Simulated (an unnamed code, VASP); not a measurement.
# Cd3In3O2 in VASP and in the unnamed code

File INCAR:

```
PREC = Accurate
ENCUT = 600
EDIFF = 1E-6
ISMEAR = 0
SIGMA = 0.2
LREAL = False
LASPH = True
NELM = 100
ALGO = Normal
ISIF = 3
LWAVE = False
LCHARG = False
GGA = PE
IBRION = 2
NSW = 36
EDIFFG = -0.08
```

The input KPOINTS:

```
regular mesh
0
Gamma
  5 5 1
```

POSCAR

```
Cd3In3O2
1.0
    3.4000000000      0.0000000000      0.0000000000
   -1.7000000000      2.9444863700      0.0000000000
    0.0000000000      0.0000000000     15.8000000000
Cd In O
3 3 2
Direct
    0.0000000000      0.0000000000      0.0000000000
    0.3333333300      0.6666666700      0.1600000000
    0.6666666700      0.3333333300      0.8400000000
    0.3333333300      0.6666666700      0.6700000000
    0.0000000000      0.0000000000      0.5000000000
    0.6666666700      0.3333333300      0.3300000000
    0.3333333300      0.6666666700      0.9200000000
    0.6666666700      0.3333333300      0.0800000000
```

Input for the unnamed code:

```yaml
crystal:
  lattice:
    - [3.4, 0.0, 0.0]
    - [-1.7, 2.94448637, 0.0]
    - [0.0, 0.0, 15.8]
  atoms:
    - { symbol: Cd, position: [0.0, 0.0, 0.0] }
    - { symbol: Cd, position: [0.33333333, 0.66666667, 0.16] }
    - { symbol: Cd, position: [0.66666667, 0.33333333, 0.84] }
    - { symbol: In, position: [0.33333333, 0.66666667, 0.67] }
    - { symbol: In, position: [0.0, 0.0, 0.5] }
    - { symbol: In, position: [0.66666667, 0.33333333, 0.33] }
    - { symbol: O, position: [0.33333333, 0.66666667, 0.92] }
    - { symbol: O, position: [0.66666667, 0.33333333, 0.08] }
basis:
  ecutwfc: 420
kpoints:
  mp_grid: { grid: [5, 5, 1] }
hamiltonian:
  xc: pbe
scf:
  occupations: { method: gaussian, width: 0.2 }
  lower_state_search: "off"
output:
  forces: true
  stress: true
  eigenvalues: true
relax:
  adjacent_minimum: "off"
  f_tol: 0.08
  max_steps: 16
  cell: { stress_tol: 0.8 }
```

Alike in both runs: task relaxation of cell and atoms; functional PBE; k mesh 5 × 5 × 1; occupations gaussian, width 0.2 eV; no spin polarisation.

|  | VASP | unnamed code |
| --- | --- | --- |
| version | VASP 6.6.1 | unnamed code |
| potentials or method | VASP PAW PBE potentials, release 64 (Cd, In_d, O), cutoff 600 eV | scalar-relativistic, plane waves, PAW |
| valence electrons in the cell | 87 | 111 |

```csv
,VASP,unnamed code,unnamed code less VASP
"gap on the k mesh at the Fermi level, each at its own relaxed structure (eV)",none,none,-
relaxed volume (Å³/atom),20.16,20.37,+0.207
relaxed length of the cell vector where the two differ most (Å),3.326,3.353,+0.0263
```

A gap of «none» marks a metal or a gap that the smearing closes. VASP's potentials hold 87 valence electrons a cell and the unnamed code's 111, so a difference there can come from the potentials and not from the codes.

The k mesh is coarse, so the values compare programs but aren't converged.

How long it took:

- unnamed code: 8.7 s of wall time on 1 thread of an Intel Xeon 6975P-C (Granite Rapids), started by `dft run input.yaml --threads 1 --pin off --max-ram 2560MiB --backend cpu --events-out ev --progress --plain --runs-dir out`.

Each time is that of a single run on a shared host, so it is rough. The unnamed code's time covers its whole relaxation, of 4 steps. The unnamed code was a development build. These times show the scale of the cost.
